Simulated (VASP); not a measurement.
Set up this calculation in VASP 6.6.1, as the native input.

| Item | Value |
| --- | --- |
| Task | single point |
| Functional | PBE |
| Potentials or basis | VASP PAW PBE potentials, release 64 (Pr, Li_sv) |
| Cutoff | 520 eV |
| k mesh | 6 × 6 × 6 |
| Occupations | fermi-dirac, width 0.05 eV |
| Spin | collinear spin, ferromagnetic start |
| Starting moments | [2.0, 0.0, 0.0, 0.0] μB |
| Dipole correction | no |
| Further INCAR settings | ALGO = Fast; EDIFF = 1e-06; NBANDS = 23 |

The structure of Li3Pr lies in POSCAR:

```
Li3Pr
1.0
    0.0000000000      3.7507660816      3.7507660816
    3.7507660816      0.0000000000      3.7507660816
    3.7507660816      3.7507660816      0.0000000000
Pr Li
1 3
Direct
    0.0000000000      0.0000000000      0.0000000000
    0.5000000000      0.5000000000      0.5000000000
    0.7500000000      0.7500000000      0.7500000000
    0.2500000000      0.2500000000      0.2500000000
```

The input as run:

INCAR

```
PREC = Accurate ; ENCUT = 520
EDIFF = 1E-6 ; ISMEAR = -1
SIGMA = 0.05 ; LREAL = False
LASPH = True ; NELM = 150
ALGO = Fast ; ISIF = 2
LWAVE = False ; LCHARG = True
ISPIN = 2 ; MAGMOM = 2 0 0 0
LORBIT = 11 ; LMAXMIX = 6
GGA = PE ; LELF = True
LVHAR = True ; NBANDS = 23
```

KPOINTS

```
Automatic mesh
0
Gamma
  6 6 6
```

Potentials or basis: VASP PAW PBE potentials, release 64 (Pr, Li_sv).

Run with:

```sh
$ cat potpaw_PBE.64/Pr/POTCAR potpaw_PBE.64/Li_sv/POTCAR > POTCAR
$ mpirun -np 1 vasp_std > vasp.out
```

It gave:

| Quantity | Value |
| --- | --- |
| Net moment | 3.65 μB per cell |
| Site moments | Pr +2.44; Li +0.01, +0.02 (each value once) μB |
| Valence electrons inside the program's atomic spheres | Pr 10.02; Li 2.07, 2.08 (each value once) |

Caveat: the magnetic or orbital state may not be the lowest.

It took 11 min on 1 thread of Intel(R) Xeon(R) Platinum 8259CL CPU @ 2.50GHz (Skylake/Cascade Lake), on a shared host, peak memory 0.32 GiB.
